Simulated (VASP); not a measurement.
# Zr3H (Im-3m) in VASP: single point with PBE

Aim: the single point of Zr3H with PBE.

All numbers are computed with VASP 6.6.1; they aren't measurements. Logs are shortened: lines on timing, memory, paths and dates and some standing lists are left out, and cuts for length are marked.

### 1 The cell of the first run

The structure is cubic, space group Im-3m (No. 229). Conventional cell: a = 5.389 Å, b = 5.389 Å, c = 5.389 Å, α = 90.00°, β = 90.00°, γ = 90.00°. Within 3.6 Å of Zr (site symmetry 4/mmm) lie 4 Zr at 2.69 Å and 2 H at 2.69 Å. H (site symmetry m-3m) has 6 Zr at 2.69 Å within 3.6 Å.

The cell was generated, and may not be a known phase.

### 2 Single point, PBE, collinear spin

The input, INCAR:

```
SYSTEM = Zr3H
PREC = Accurate
ENCUT = 500
EDIFF = 1E-6
ISMEAR = 0
SIGMA = 0.1
LREAL = .FALSE.
LASPH = .TRUE.
NELM = 200
ALGO = Normal
ISIF = 2
LWAVE = .FALSE.
LCHARG = .TRUE.
ISPIN = 2
MAGMOM = 1 1 1 0
LORBIT = 11
LMAXMIX = 4
GGA = PE
LELF = .TRUE.
LVHAR = .TRUE.
NBANDS = 30
GGA_COMPAT = .FALSE.
```

The input, KPOINTS:

```
regular mesh
0
G
  4 4 4
  0 0 0
```

The input, POSCAR:

```
Zr3H
1.0
   -2.6945240222      2.6945240222      2.6945240222
    2.6945240222     -2.6945240222      2.6945240222
    2.6945240222      2.6945240222     -2.6945240222
Zr H
3 1
Direct
    0.0000000000      0.5000000000      0.5000000000
    0.5000000000      0.0000000000      0.5000000000
    0.5000000000      0.5000000000      0.0000000000
    0.0000000000      0.0000000000      0.0000000000
```

Potentials or basis: VASP PAW PBE potentials, release 64 (Zr_sv, H).

Run with:

```bash
> cat potpaw_PBE.64/Zr_sv/POTCAR potpaw_PBE.64/H/POTCAR > POTCAR
> mpirun -np 1 vasp_std > vasp.out
```

OUTCAR:

```text
SYSTEM = Zr3H
   PREC = Accurate
   ENCUT = 500
   EDIFF = 1E-6
   ISMEAR = 0
   LREAL = .FALSE.
   LASPH = .TRUE.
   NELM = 200
   ISIF = 2
   ISPIN = 2
   LORBIT = 11
   GGA = PE

 ion  position               nearest neighbor table
   1  0.000  0.500  0.500-   2 2.69   3 2.69   3 2.69   2 2.69   3 3.81   2 3.81   2 3.81   3 3.81
                             3 3.81   2 3.81   2 3.81   3 3.81
   2  0.500  0.000  0.500-   1 2.69   3 2.69   3 2.69   1 2.69   3 3.81   1 3.81   3 3.81   3 3.81
                             1 3.81   1 3.81   1 3.81   3 3.81
   3  0.500  0.500  0.000-   1 2.69   2 2.69   2 2.69   1 2.69   1 3.81   2 3.81   2 3.81   2 3.81
                             1 3.81   1 3.81   1 3.81   2 3.81
   4  0.000  0.000  0.000-

  LATTYP: Found a body centered cubic cell.
 ALAT       =     5.3890480444

  Lattice vectors:

 A1 = (  -2.6945240222,   2.6945240222,   2.6945240222)
 A2 = (   2.6945240222,  -2.6945240222,   2.6945240222)
 A3 = (   2.6945240222,   2.6945240222,  -2.6945240222)

Analysis of symmetry for initial positions (statically):
=====================================================================
 Subroutine PRICEL returns:
 Original cell was already a primitive cell.

 Routine SETGRP: Setting up the symmetry group for a
 body centered cubic supercell.

 Subroutine GETGRP returns: Found 48 space group operations
 (whereof 48 operations were pure point group operations)
 out of a pool of 48 trial point group operations.

The static configuration has the point symmetry O_h .

Analysis of symmetry for dynamics (positions and initial velocities):
=====================================================================
 Subroutine PRICEL returns:
 Original cell was already a primitive cell.

 Routine SETGRP: Setting up the symmetry group for a
 body centered cubic supercell.

 Subroutine GETGRP returns: Found 48 space group operations
 (whereof 48 operations were pure point group operations)
 out of a pool of 48 trial point group operations.

The dynamic configuration has the point symmetry O_h .

Analysis of structural, dynamic, and magnetic symmetry:
=====================================================================
 Subroutine PRICEL returns:
 Original cell was already a primitive cell.

 Routine SETGRP: Setting up the symmetry group for a
 body centered cubic supercell.

 Subroutine GETGRP returns: Found 48 space group operations
 (whereof 48 operations were pure point group operations)
 out of a pool of 48 trial point group operations.

The overall configuration has the point symmetry O_h .

 Subroutine INISYM returns: Found 48 space group operations
 (whereof 48 operations are pure point group operations),
 and found     1 'primitive' translations

----------------------------------------------------------------------------------------

                                     Primitive cell

  volume of cell :      78.2539

  direct lattice vectors                    reciprocal lattice vectors
    -2.694524022  2.694524022  2.694524022     0.000000000  0.185561530  0.185561530
     2.694524022 -2.694524022  2.694524022     0.185561530  0.000000000  0.185561530
     2.694524022  2.694524022 -2.694524022     0.185561530  0.185561530  0.000000000

  length of vectors
     4.667052509  4.667052509  4.667052509     0.262423632  0.262423632  0.262423632

  position of ions in fractional coordinates (direct lattice)
     0.000000000  0.500000000  0.500000000
     0.500000000  0.000000000  0.500000000
     0.500000000  0.500000000  0.000000000
     0.000000000  0.000000000  0.000000000

  ion indices of the primitive-cell ions
   primitive index   ion index
                 1           1
                 2           2
                 3           3
                 4           4

----------------------------------------------------------------------------------------

 KPOINTS: regular mesh

Automatic generation of k-mesh.
 Grid dimensions read from file:
 generate k-points for:    4    4    4

 Generating k-lattice:

  Cartesian coordinates                     Fractional coordinates (reciprocal lattice)
     0.000000000  0.046390382  0.046390382     0.250000000  0.000000000  0.000000000
     0.046390382  0.000000000  0.046390382     0.000000000  0.250000000  0.000000000
     0.046390382  0.046390382  0.000000000     0.000000000  0.000000000  0.250000000

  Length of vectors
     0.065605908  0.065605908  0.065605908

  Shift w.r.t. Gamma in fractional coordinates (k-lattice)
     0.000000000  0.000000000  0.000000000

 Subroutine IBZKPT returns following result:
 ===========================================

 Found      8 irreducible k-points:

 Following reciprocal coordinates:
            Coordinates               Weight
  0.000000  0.000000  0.000000      1.000000
  0.250000  0.000000  0.000000     12.000000
  0.500000  0.000000  0.000000      6.000000
  0.250000  0.250000  0.000000     24.000000
  0.250000  0.250000  0.250000      2.000000
 -0.250000  0.250000  0.250000      6.000000
  0.500000  0.500000  0.250000     12.000000
  0.500000  0.500000  0.500000      1.000000
   k-points           NKPTS =      8   k-points in BZ     NKDIM =      8   number of bands    NBANDS=     30
   number of dos      NEDOS =    301   number of ions     NIONS =      4
   total plane-waves  NPLWV =  46656
   dimension x,y,z NGX =    36 NGY =   36 NGZ =   36
   dimension x,y,z NGXF=    72 NGYF=   72 NGZF=   72
   ions per type =               3   1
   NGX,Y,Z   is equivalent  to a cutoff of  12.82, 12.82, 12.82 a.u.
   NGXF,Y,Z  is equivalent  to a cutoff of  25.65, 25.65, 25.65 a.u.
 SYSTEM =  Zr3H
   PREC   = accura    normal or accurate (medium, high low for compatibility)
   ISTART =      0    job   : 0-new  1-cont  2-samecut
   ICHARG =      2    charge: 1-file 2-atom 10-const
   ISPIN  =      2    spin polarized calculation?
   LNONCOLLINEAR =      F non collinear calculations
   LSORBIT =      F    spin-orbit coupling
   LASPH  =      T    aspherical Exc in radial PAW
   ENCUT  =  500.0 eV  36.75 Ry    6.06 a.u.   8.51  8.51  8.51*2*pi/ulx,y,z
   NELM   =    200;   NELMIN=  2; NELMDL= -5     # of ELM steps
   EDIFF  = 0.1E-05   stopping-criterion for ELM
   LREAL  =      F    real-space projection
[... 7 lines left out ...]
   TEBEG  =    0.0;   TEEND  =   0.0 temperature during run
   PSTRESS=    0.0 pullay stress
   NELECT =      37.0000    total number of electrons
   NUPDOWN=      -1.0000    fix difference up-down
   EMIN   =  10.00;   EMAX   =-10.00  energy-range for DOS
   EFERMI =   0.00;   METHOD = LEGACY
   ISMEAR =     0;   SIGMA  =   0.10  broadening in eV -4-tet -1-fermi 0-gaus
   EFERMI_NEDOS =   21; number of points for ismear=-14 and -15
   IALGO  =     38    algorithm
   IMIX   =      4    mixing-type and parameters
     AMIX     =   0.40;   BMIX     =  1.00
     AMIX_MAG =   1.60;   BMIX_MAG =  1.00
  volume/ion in A,a.u.               =      19.56       132.02
  Fermi-wavevector in a.u.,A,eV,Ry     =   1.275381  2.410121 22.131199  1.626597
  Thomas-Fermi vector in A             =   2.408097
   LORBIT       =     11    0 simple, 1 ext, 2 COOP (PROOUT), +10 PAW based schemes
   GGA     = PE    functional components
   LHFCALC =     F    Hartree Fock is set to
   AEXX    =    0.0000 exact exchange contribution
   IVDW    =     0    specifies the selected vdW correction
   LEPSILON=     F    determine dielectric tensor
   LRPA    =     F    only Hartree local field effects (RPA)
 spin polarized calculation
 Gauss-broadening in eV      SIGMA  =   0.10
  energy-cutoff  :      500.00
  volume of cell :       78.25
 maximum number of plane-waves:      2006
 NGX is ok and might be reduce to    36

 number of electron      37.0000000 magnetization      -0.0002877

 number of electron      37.0000000 magnetization       0.0003068

 Free energy of the ion-electron system (eV)
  ---------------------------------------------------
  ext. energy  EPLUGINS =         0.00000000
  ---------------------------------------------------
  free energy    TOTEN  =       -26.30322965 eV

  energy without entropy =      -26.28493053  energy(sigma->0) =      -26.29408009

 E-fermi :   7.6985     XC(G=0): -10.5689

 val. band max:        7.6887333702   @ k =  -0.2500   0.2500   0.2500
 cond. band min:       7.8741211703   @ k =   0.2500   0.2500   0.0000
 fundamental gap:      0.1853878001
 Fermi energy:         7.6984863737

 spin component 1

 k-point     1 :       0.0000    0.0000    0.0000
  band No.  band energies     occupation
      1     -41.0339      1.00000
      2     -40.5602      1.00000
      3     -40.5602      1.00000
      4     -19.8485      1.00000
      5     -19.8485      1.00000
      6     -19.8485      1.00000
[... 253 lines left out ...]
     29      13.3529      0.00000
     30      13.3529      0.00000
 Fermi energy:         7.6984863737

 spin component 2

 k-point     1 :       0.0000    0.0000    0.0000
  band No.  band energies     occupation
      1     -41.0337      1.00000
      2     -40.5599      1.00000
      3     -40.5599      1.00000
      4     -19.8484      1.00000
      5     -19.8484      1.00000
      6     -19.8484      1.00000
[... 253 lines left out ...]
     29      13.3531      0.00000
     30      13.3531      0.00000

------------------------ aborting loop because EDIFF is reached ----------------------------------------

  FORCE on cell =-STRESS in cart. coord.  units (eV):
  Direction    XX          YY          ZZ          XY          YZ          ZX
  --------------------------------------------------------------------------------------
  -------------------------------------------------------------------------------------
  Total       -0.0728788     -0.0728788     -0.0728788      0.0000000     -0.0000000      0.0000000
  in kB       -1.4921256     -1.4921256     -1.4921256      0.0000000     -0.0000000      0.0000000
  external PRESSURE =      -1.4921256 kB  Pullay stress =       0.0000000 kB

 VOLUME and BASIS-vectors are now :
 -----------------------------------------------------------------------------
  energy-cutoff  :      500.00
  volume of cell :       78.25
      direct lattice vectors                 reciprocal lattice vectors
    -2.694524022  2.694524022  2.694524022     0.000000000  0.185561530  0.185561530
     2.694524022 -2.694524022  2.694524022     0.185561530  0.000000000  0.185561530
     2.694524022  2.694524022 -2.694524022     0.185561530  0.185561530  0.000000000

 POSITION                                       TOTAL-FORCE (eV/Angst)
 -----------------------------------------------------------------------------------
      2.69452      0.00000      0.00000         0.000000      0.000000      0.000000
      0.00000      2.69452      0.00000        -0.000000      0.000000     -0.000000
      0.00000      0.00000      2.69452        -0.000000     -0.000000      0.000000
      0.00000      0.00000      0.00000         0.000000     -0.000000      0.000000
 -----------------------------------------------------------------------------------
    total drift:                                0.000000      0.000000     -0.000000

  FREE ENERGIE OF THE ION-ELECTRON SYSTEM (eV)
  ---------------------------------------------------
  free  energy   TOTEN  =       -26.3032296453 eV

  energy  without entropy=      -26.2849305273  energy(sigma->0) =      -26.29408009

 total charge

# of ion       s       p       d       tot
------------------------------------------
    1        2.228   5.911   1.970  10.109
    2        2.228   5.911   1.970  10.109
    3        2.228   5.911   1.970  10.109
    4        0.437   0.005   0.000   0.442
--------------------------------------------------
tot          7.120  17.739   5.909  30.768

 magnetization (x)

# of ion       s       p       d       tot
------------------------------------------
    1        0.000   0.000   0.000   0.000
    2        0.000   0.000   0.000   0.000
    3        0.000   0.000   0.000   0.000
    4       -0.000   0.000   0.000  -0.000
--------------------------------------------------
tot          0.000   0.000   0.000   0.000
```

Run time: 42 s. Hardware: 1 thread of Intel Xeon 8481C, shared host; peak memory 0.24 GiB.

Results:

- Free energy: -26.3032 eV
- Pressure: -0.1 GPa
- Net moment: 0.00 μB per cell
- Valence electrons inside the program's atomic spheres: Zr 10.11; H 0.44

Levels at points of the mesh, in eV from the Fermi level:
Spin up:
| k point | band 15 | band 16 | band 17 | band 18 | band 19 | band 20 | band 21 | band 22 | band 23 | band 24 |
| --- | --- | --- | --- | --- | --- | --- | --- | --- | --- | --- |
| (0.00, 0.00, 0.00) | -2.92 | -2.92 | -1.98 | -1.66 | -1.66 | 3.87 | 3.87 | 3.87 | 4.23 | 4.23 |
| (0.50, 0.00, 0.00) | -2.17 | -1.06 | -0.17 | -0.12 | 0.36 | 0.59 | 1.22 | 1.70 | 1.73 | 1.74 |
| (0.50, 0.50, 0.50) | -1.77 | -1.40 | -1.20 | -1.20 | -1.20 | 0.95 | 0.95 | 0.95 | 2.99 | 2.99 |
Spin down:
| k point | band 15 | band 16 | band 17 | band 18 | band 19 | band 20 | band 21 | band 22 | band 23 | band 24 |
| --- | --- | --- | --- | --- | --- | --- | --- | --- | --- | --- |
| (0.00, 0.00, 0.00) | -2.92 | -2.92 | -1.98 | -1.66 | -1.66 | 3.87 | 3.87 | 3.87 | 4.23 | 4.23 |
| (0.50, 0.00, 0.00) | -2.16 | -1.06 | -0.17 | -0.12 | 0.36 | 0.59 | 1.22 | 1.70 | 1.73 | 1.74 |
| (0.50, 0.50, 0.50) | -1.77 | -1.40 | -1.20 | -1.20 | -1.20 | 0.95 | 0.95 | 0.95 | 2.99 | 2.99 |

Caveat: the k points lie up to 0.41 Å⁻¹ apart.
